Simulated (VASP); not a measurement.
# SrPbBr (P4/nmm) in VASP: single point with PBE

Aim: the single point of SrPbBr with PBE.

Program: VASP 6.6.1. These are calculated values, not measurements. Logs are shortened: lines on timing, memory, paths and dates and some standing lists are left out, and cuts for length are marked.

## Step 1: The cell of the first run

The structure is tetragonal, space group P4/nmm (No. 129). Conventional cell: a = 4.736 Å, b = 4.736 Å, c = 8.115 Å, α = 90.00°, β = 90.00°, γ = 90.00°. Sr (site symmetry 4mm) has 4 Pb at 2.68 Å and 4 Br at 3.61 Å within 3.7 Å. Pb (site symmetry -4m2) has 4 Sr at 2.68 Å and 4 Pb at 3.35 Å and 4 Br at 3.51 Å within 3.6 Å. Br (site symmetry 4mm) has 4 Pb at 3.51 Å and 6 Sr at 3.61 to 4.26 Å and 8 Br at 4.44 to 4.74 Å within 4.8 Å.

## Step 2: Single point, PBE

The input, INCAR:

```
  ALGO = Normal
  EDIFF = 1E-6
  ENCUT = 500
  GGA = PE
  GGA_COMPAT = F
  ISIF = 2
  ISMEAR = -1
  LASPH = T
  LCHARG = F
  LREAL = F
  LWAVE = F
  NBANDS = 40
  NELM = 120
  PREC = Accurate
  SIGMA = 0.1
```

The input, KPOINTS:

```
k-points
0
Gamma
  7 7 4
```

The input, POSCAR:

```
SrPbBr
1.0
    4.7355010000      0.0000000000      0.0000000000
    0.0000000000      4.7355010000      0.0000000000
    0.0000000000      0.0000000000      8.1151400000
Sr Pb Br
2 2 2
Direct
    0.0000000000      0.5000000000      0.1550000000
    0.5000000000      0.0000000000      0.8450000000
    0.0000000000      0.0000000000      0.0000000000
    0.5000000000      0.5000000000      0.0000000000
    0.0000000000      0.5000000000      0.6800000000
    0.5000000000      0.0000000000      0.3200000000
```

Potentials or basis: VASP PAW PBE potentials, release 64 (Sr_sv, Pb_d, Br).

On the command line:

```console
> cat potpaw_PBE.64/Sr_sv/POTCAR potpaw_PBE.64/Pb_d/POTCAR potpaw_PBE.64/Br/POTCAR > POTCAR
> mpirun -np 1 vasp_std > vasp.out
```

OUTCAR:

```text
EDIFF = 1E-6
   ENCUT = 500
   GGA = PE
   ISIF = 2
   ISMEAR = -1
   LASPH = T
   LREAL = F
   NELM = 120
   PREC = Accurate

 ion  position               nearest neighbor table
   1  0.000  0.500  0.155-   3 2.68   4 2.68   3 2.68   4 2.68   6 3.61   6 3.61   6 3.61   6 3.61
                             5 3.85   2 4.19   2 4.19   2 4.19   2 4.19
   2  0.500  0.000  0.845-   3 2.68   4 2.68   4 2.68   3 2.68   5 3.61   5 3.61   5 3.61   5 3.61
                             6 3.85   1 4.19   1 4.19   1 4.19   1 4.19
   3  0.000  0.000  0.000-   1 2.68   2 2.68   1 2.68   2 2.68   4 3.35   4 3.35   4 3.35   4 3.35

   4  0.500  0.500  0.000-   1 2.68   2 2.68   2 2.68   1 2.68   3 3.35   3 3.35   3 3.35   3 3.35

   5  0.000  0.500  0.680-   2 3.61   2 3.61   2 3.61   2 3.61   1 3.85
   6  0.500  0.000  0.320-   1 3.61   1 3.61   1 3.61   1 3.61   2 3.85

  LATTYP: Found a simple tetragonal cell.
 ALAT       =     4.7355010000
 C/A-ratio  =     1.7136814035

  Lattice vectors:

 A1 = (   4.7355010000,   0.0000000000,   0.0000000000)
 A2 = (   0.0000000000,   4.7355010000,   0.0000000000)
 A3 = (   0.0000000000,   0.0000000000,   8.1151400000)

Analysis of symmetry for initial positions (statically):
=====================================================================
 Subroutine PRICEL returns:
 Original cell was already a primitive cell.

 Routine SETGRP: Setting up the symmetry group for a
 simple tetragonal supercell.

 Subroutine GETGRP returns: Found 16 space group operations
 (whereof  8 operations were pure point group operations)
 out of a pool of 16 trial point group operations.

The static configuration has the point symmetry D_2d.
 The point group associated with its full space group is D_4h.

Analysis of symmetry for dynamics (positions and initial velocities):
=====================================================================
 Subroutine PRICEL returns:
 Original cell was already a primitive cell.

 Routine SETGRP: Setting up the symmetry group for a
 simple tetragonal supercell.

 Subroutine GETGRP returns: Found 16 space group operations
 (whereof  8 operations were pure point group operations)
 out of a pool of 16 trial point group operations.

The dynamic configuration has the point symmetry D_2d.
 The point group associated with its full space group is D_4h.

 Subroutine INISYM returns: Found 16 space group operations
 (whereof  8 operations are pure point group operations),
 and found     1 'primitive' translations

----------------------------------------------------------------------------------------

                                     Primitive cell

  volume of cell :     181.9818

  direct lattice vectors                    reciprocal lattice vectors
     4.735501000  0.000000000  0.000000000     0.211170898  0.000000000  0.000000000
     0.000000000  4.735501000  0.000000000     0.000000000  0.211170898  0.000000000
     0.000000000  0.000000000  8.115140000     0.000000000  0.000000000  0.123226463

  length of vectors
     4.735501000  4.735501000  8.115140000     0.211170898  0.211170898  0.123226463

  position of ions in fractional coordinates (direct lattice)
     0.000000000  0.500000000  0.155000000
     0.500000000  0.000000000  0.845000000
     0.000000000  0.000000000  0.000000000
     0.500000000  0.500000000  0.000000000
     0.000000000  0.500000000  0.680000000
     0.500000000  0.000000000  0.320000000

  ion indices of the primitive-cell ions
   primitive index   ion index
                 1           1
                 2           2
                 3           3
                 4           4
                 5           5
                 6           6

----------------------------------------------------------------------------------------

 KPOINTS: k-points

Automatic generation of k-mesh.
 Grid dimensions read from file:
 generate k-points for:    7    7    4

 Generating k-lattice:

  Cartesian coordinates                     Fractional coordinates (reciprocal lattice)
     0.030167271  0.000000000  0.000000000     0.142857143  0.000000000  0.000000000
     0.000000000  0.030167271  0.000000000     0.000000000  0.142857143  0.000000000
     0.000000000  0.000000000  0.030806616     0.000000000  0.000000000  0.250000000

  Length of vectors
     0.030167271  0.030167271  0.030806616

  Shift w.r.t. Gamma in fractional coordinates (k-lattice)
     0.000000000  0.000000000  0.000000000

 Subroutine IBZKPT returns following result:
 ===========================================

 Found     30 irreducible k-points:

 Following reciprocal coordinates:
            Coordinates               Weight
  0.000000  0.000000  0.000000      1.000000
  0.142857  0.000000  0.000000      4.000000
  0.285714  0.000000  0.000000      4.000000
  0.428571  0.000000  0.000000      4.000000
  0.142857  0.142857  0.000000      4.000000
  0.285714  0.142857  0.000000      8.000000
[... 16 lines left out ...]
  0.285714  0.000000  0.500000      4.000000
  0.428571  0.000000  0.500000      4.000000
 [... further k-points ...]
   k-points           NKPTS =     30   k-points in BZ     NKDIM =     30   number of bands    NBANDS=     40
   number of dos      NEDOS =    301   number of ions     NIONS =      6
   total plane-waves  NPLWV =  77760
   dimension x,y,z NGX =    36 NGY =   36 NGZ =   60
   dimension x,y,z NGXF=    72 NGYF=   72 NGZF=  120
   ions per type =               2   2   2
   NGX,Y,Z   is equivalent  to a cutoff of  12.64, 12.64, 12.29 a.u.
   NGXF,Y,Z  is equivalent  to a cutoff of  25.28, 25.28, 24.58 a.u.
 SYSTEM =  unknown system
   PREC   = accura    normal or accurate (medium, high low for compatibility)
   ISTART =      0    job   : 0-new  1-cont  2-samecut
   ICHARG =      2    charge: 1-file 2-atom 10-const
   ISPIN  =      1    spin polarized calculation?
   LNONCOLLINEAR =      F non collinear calculations
   LSORBIT =      F    spin-orbit coupling
   LASPH  =      T    aspherical Exc in radial PAW
   ENCUT  =  500.0 eV  36.75 Ry    6.06 a.u.   8.63  8.63 14.80*2*pi/ulx,y,z
   NELM   =    120;   NELMIN=  2; NELMDL= -5     # of ELM steps
   EDIFF  = 0.1E-05   stopping-criterion for ELM
   LREAL  =      F    real-space projection
[... 7 lines left out ...]
   TEBEG  =    0.0;   TEEND  =   0.0 temperature during run
   PSTRESS=    0.0 pullay stress
   NELECT =      62.0000    total number of electrons
   NUPDOWN=      -1.0000    fix difference up-down
   EMIN   =  10.00;   EMAX   =-10.00  energy-range for DOS
   EFERMI =   0.00;   METHOD = LEGACY
   ISMEAR =    -1;   SIGMA  =   0.10  broadening in eV -4-tet -1-fermi 0-gaus
   EFERMI_NEDOS =   21; number of points for ismear=-14 and -15
   IALGO  =     38    algorithm
   IMIX   =      4    mixing-type and parameters
     AMIX     =   0.40;   BMIX     =  1.00
     AMIX_MAG =   1.60;   BMIX_MAG =  1.00
  volume/ion in A,a.u.               =      30.33       204.68
  Fermi-wavevector in a.u.,A,eV,Ry     =   1.143395  2.160702 17.787590  1.307351
  Thomas-Fermi vector in A             =   2.280090
   LORBIT       =      0    0 simple, 1 ext, 2 COOP (PROOUT), +10 PAW based schemes
   GGA     = PE    functional components
   LHFCALC =     F    Hartree Fock is set to
   AEXX    =    0.0000 exact exchange contribution
   IVDW    =     0    specifies the selected vdW correction
   LEPSILON=     F    determine dielectric tensor
   LRPA    =     F    only Hartree local field effects (RPA)
 non-spin polarized calculation
  energy-cutoff  :      500.00
  volume of cell :      181.98
 maximum number of plane-waves:      4654
 NGX is ok and might be reduce to    36

 number of electron      62.0000001 magnetization

 Free energy of the ion-electron system (eV)
  ---------------------------------------------------
  ext. energy  EPLUGINS =         0.00000000
  ---------------------------------------------------
  free energy    TOTEN  =        -9.86028969 eV

  energy without entropy =       -9.71856735  energy(sigma->0) =       -9.78942852

 E-fermi :   4.1275     XC(G=0):  -8.8967

 val. band max:        4.1018217226   @ k =   0.2857   0.1429   0.0000
 cond. band min:       4.1651740146   @ k =   0.4286   0.0000   0.5000
 fundamental gap:      0.0633522920
 Fermi energy:         4.1274750445

 k-point     1 :       0.0000    0.0000    0.0000
  band No.  band energies     occupation
      1     -31.3443      2.00000
      2     -31.3202      2.00000
      3     -14.6482      2.00000
      4     -14.6482      2.00000
      5     -14.5727      2.00000
      6     -14.3727      2.00000
[... 32 lines left out ...]
     39       7.7902      0.00000
     40       9.0218      0.00000

 k-point     2 :       0.1429    0.0000    0.0000
  band No.  band energies     occupation
      1     -31.3420      2.00000
      2     -31.3203      2.00000
      3     -14.6439      2.00000
      4     -14.6297      2.00000
      5     -14.5846      2.00000
      6     -14.3919      2.00000
[... 32 lines left out ...]
     39       7.8141      0.00000
     40       9.2144      0.00000

 k-point     3 :       0.2857    0.0000    0.0000
  band No.  band energies     occupation
      1     -31.3363      2.00000
      2     -31.3213      2.00000
      3     -14.6259      2.00000
      4     -14.5739      2.00000
      5     -14.5717      2.00000
      6     -14.4514      2.00000
[... 32 lines left out ...]
     39       8.2514      0.00000
     40       8.6728      0.00000

 k-point     4 :       0.4286    0.0000    0.0000
  band No.  band energies     occupation
      1     -31.3296      2.00000
      2     -31.3243      2.00000
      3     -14.5860      2.00000
      4     -14.5298      2.00000
      5     -14.5237      2.00000
      6     -14.5198      2.00000
[... 32 lines left out ...]
     39       8.2372      0.00000
     40       8.5143      0.00000
[... 772 lines left out ...]
     39       8.3186      0.00000
     40       9.2826      0.00000

 k-point    23 :       0.2857    0.0000    0.5000
  band No.  band energies     occupation
      1     -31.3363      2.00000
      2     -31.3213      2.00000
      3     -14.6260      2.00000
      4     -14.5738      2.00000
      5     -14.5717      2.00000
      6     -14.4514      2.00000
[... 32 lines left out ...]
     39       8.3804      0.00000
     40       8.6537      0.00000

 k-point    24 :       0.4286    0.0000    0.5000
  band No.  band energies     occupation
      1     -31.3296      2.00000
      2     -31.3243      2.00000
      3     -14.5860      2.00000
      4     -14.5293      2.00000
      5     -14.5237      2.00000
      6     -14.5194      2.00000
[... 32 lines left out ...]
     39       8.3472      0.00000
     40       8.3800      0.00000

 [... further k-points ...]

------------------------ aborting loop because EDIFF is reached ----------------------------------------

  FORCE on cell =-STRESS in cart. coord.  units (eV):
  Direction    XX          YY          ZZ          XY          YZ          ZX
  --------------------------------------------------------------------------------------
  -------------------------------------------------------------------------------------
  Total       28.7605227     28.7605227     20.4085672      0.0000000      0.0000000     -0.0000000
  in kB      253.2091963    253.2091963    179.6781291      0.0000000      0.0000000     -0.0000000
  external PRESSURE =     228.6988405 kB  Pullay stress =       0.0000000 kB

 VOLUME and BASIS-vectors are now :
 -----------------------------------------------------------------------------
  energy-cutoff  :      500.00
  volume of cell :      181.98
      direct lattice vectors                 reciprocal lattice vectors
     4.735501000  0.000000000  0.000000000     0.211170898  0.000000000  0.000000000
     0.000000000  4.735501000  0.000000000     0.000000000  0.211170898  0.000000000
     0.000000000  0.000000000  8.115140000     0.000000000  0.000000000  0.123226463

 POSITION                                       TOTAL-FORCE (eV/Angst)
 -----------------------------------------------------------------------------------
      0.00000      2.36775      1.25785        -0.000000      0.000000      7.685085
      2.36775      0.00000      6.85729         0.000000      0.000000     -7.685085
      0.00000      0.00000      0.00000        -0.000000     -0.000000      0.000000
      2.36775      2.36775      0.00000         0.000000      0.000000      0.000000
      0.00000      2.36775      5.51830         0.000000      0.000000     -0.568960
      2.36775      0.00000      2.59684        -0.000000     -0.000000      0.568960
 -----------------------------------------------------------------------------------
    total drift:                                0.000000      0.000000      0.000000

  FREE ENERGIE OF THE ION-ELECTRON SYSTEM (eV)
  ---------------------------------------------------
  free  energy   TOTEN  =        -9.8602896940 eV

  energy  without entropy=       -9.7185673543  energy(sigma->0) =       -9.78942852
```

Wall time 2.7 min (1 thread of AMD EPYC 7R13 (Zen 3), shared host); peak memory 0.35 GiB.

What came out:

```yaml
Free_energy: -9.8603 eV
Pressure: 22.9 GPa
Largest_force: 7.685 eV/Å
Band_gap_on_the_k_mesh: zero (bands 31 and 32 overlap by 2.16 eV)
```

Forces in eV/Å, atoms in the order of the input:
```
Sr   0.000  0.000  7.685
Sr   0.000  0.000 -7.685
Pb   0.000  0.000  0.000
Pb   0.000  0.000  0.000
Br   0.000  0.000 -0.569
Br   0.000  0.000  0.569
```

Stress tensor (GPa, compression positive):
```
25.32  0.00  0.00
 0.00 25.32  0.00
 0.00  0.00 17.97
```

Caveat: the stress differs along the axes, from 18 to 25 GPa; spin-orbit coupling is left out, which moves the levels of the heavy elements; forces of over 1 eV/Å act on the atoms, so gaps and moduli don't describe the material at rest.

The gap in the log of VASP goes by the Fermi energy; the results here count the filled bands.